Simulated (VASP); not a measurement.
Input of a VASP 6.6.1 run:

INCAR

```
PREC = Accurate
ENCUT = 400
EDIFF = 1E-8
ISMEAR = -1
SIGMA = 0.02
LREAL = False
LASPH = True
NELM = 120
ALGO = Normal
ISIF = 2
LWAVE = False
LCHARG = False
GGA = PE
LEFG = True
NBANDS = 16
GGA_COMPAT = False
```

File KPOINTS:

```
Automatic mesh
0
Gamma
  7 7 7
```

POSCAR

```
CdS
1.0
    0.0000000000      2.9429534649      2.8840943956
    2.9429534649      0.0000000000      2.8840943956
    2.9429534649      2.9429534649      0.0000000000
Cd S
1 1
Direct
    0.0000000000      0.0000000000      0.0000000000
    0.7500000000      0.7500000000      0.7500000000
```

Potentials or basis: VASP PAW PBE potentials, release 64 (Cd, S).

Run with:

```sh
$ cat potpaw_PBE.64/Cd/POTCAR potpaw_PBE.64/S/POTCAR > POTCAR
$ mpirun -np 1 vasp_std > vasp.out
```

Question: Predict the pressure.

Answer: 2.3 GPa.

Question: Predict the band gap on the k mesh.

Answer: 1.09 eV.

Electric field gradients, principal values (V/Å²):
| atom | least | middle | greatest (by size) |
| --- | --- | --- | --- |
| 1 Cd | -3.136 | -3.139 | 6.275 |
| 2 S | 1.884 | 1.884 | -3.768 |

Caveat: the cell differs from its parent crystal (zz strain of -2 %); without QUAD_EFG the Cq values of the log hold for a quadrupole moment of 1 mb, not for the nuclei.

Run time: the VASP run behind this (2 atoms in its input) needed 20 s of wall time on one MPI rank of Intel Xeon Platinum 8488C (Sapphire Rapids). The host was shared, so the time is rough.
